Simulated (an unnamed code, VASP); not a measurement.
**Two plane-wave programs on CdO**

INCAR

```
SYSTEM = CdO
  AGGAC = 1.0
  AGGAX = 1.0
  ALDAC = 0.0
  ALDAX = 1.0
  ALGO = Normal
  EDIFF = 1E-6
  ENCUT = 700
  GGA = B5
  GGA_COMPAT = .FALSE.
  ISIF = 2
  ISMEAR = 0
  LASPH = .TRUE.
  LCHARG = .FALSE.
  LREAL = .FALSE.
  LWAVE = .FALSE.
  NBANDS = 20
  NELM = 120
  PREC = Accurate
  SIGMA = 0.05
```

Contents of KPOINTS:

```
k-points
0
G
  8 8 8
  0 0 0
```

The input POSCAR:

```
CdO
1.0
    0.0000000000      2.3481500455      2.3481500455
    2.3481500455      0.0000000000      2.3481500455
    2.3481500455      2.3481500455      0.0000000000
Cd O
1 1
Direct
    0.0000000000      0.0000000000      0.0000000000
    0.5000000000      0.5000000000      0.5000000000
```

Input for the unnamed code:

```yaml
crystal:
  lattice:
    - [0.0, 2.3481500455, 2.3481500455]
    - [2.3481500455, 0.0, 2.3481500455]
    - [2.3481500455, 2.3481500455, 0.0]
  atoms:
    - { symbol: Cd, position: [0.0, 0.0, 0.0] }
    - { symbol: O, position: [0.5, 0.5, 0.5] }
basis:
  ecutwfc: 420
  ecutrho_ratio: 4
kpoints:
  mp_grid: { grid: [8, 8, 8] }
hamiltonian:
  xc: blyp
scf:
  occupations: { method: gaussian, width: 0.05 }
output:
  forces: true
  stress: true
  eigenvalues: true
```

Alike in both runs: task single point; functional BLYP; k mesh 8 × 8 × 8; occupations gaussian, width 0.05 eV; no spin polarisation.

```csv
,VASP,unnamed code
version,VASP 6.6.1,unnamed code
potentials or method,"VASP PAW PBE potentials, release 64 (Cd_sv_GW, O)","scalar-relativistic, plane waves, PAW"
plane-wave cutoff (eV),700,420
valence electrons in the cell,26,26
```

```tsv
	VASP	unnamed code	unnamed code less VASP
gap on the k mesh at the Fermi level (eV)	none	none	-
pressure (GPa)	12.0	12.1	+0.09
```

VASP's potentials were made for PBE, not for BLYP. A gap of «none» marks a metal or a gap that the smearing closes.

Run times:

- unnamed code: 0.5 s of wall time on 4 threads of an Arm Neoverse V1, started by `dft run input.yaml --threads 4 --pin off --max-ram 8192MiB --backend cpu --events-out ev --progress --plain --runs-dir out`.

Each run was timed once on a host shared with other jobs, which can slow it. A run may also have computed things that aren't shown. The unnamed code was a development build. These times show the scale of the cost.
